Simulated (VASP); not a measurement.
A run of VASP 6.6.1 is set up as follows.

INCAR

```
SYSTEM = MgO
PREC = Accurate
ENCUT = 840
EDIFF = 1E-6
ISMEAR = 0
SIGMA = 0.02
LREAL = .False.
LASPH = .True.
NELM = 120
ALGO = Normal
ISIF = 2
LWAVE = .False.
LCHARG = .False.
GGA = CA
NBANDS = 15
GGA_COMPAT = .False.
```

KPOINTS

```
regular mesh
0
Gamma
  8 8 8
  0 0 0
```

The input POSCAR:

```
MgO
1.0
    0.0000000000      2.0803270553      2.0803270553
    2.0803270553      0.0000000000      2.0803270553
    2.0803270553      2.0803270553      0.0000000000
Mg O
1 1
Direct
    0.0000000000      0.0000000000      0.0000000000
    0.5000000000      0.5000000000      0.5000000000
```

Potentials or basis: VASP PAW LDA potentials, release 64 (Mg_sv, O).

The run is started by

```bash
$ cat potpaw_LDA.64/Mg_sv/POTCAR potpaw_LDA.64/O/POTCAR > POTCAR
$ mpirun -np 1 vasp_std > vasp.out
```

Estimate the band gap on the k mesh.

5.03 eV.

What does it give for the pressure?

0.4 GPa.

The LDA single point behind this (2 atoms in its input) took 11 s of wall time on one MPI rank of Intel Xeon Platinum 8488C (Sapphire Rapids). The host was shared with other jobs.
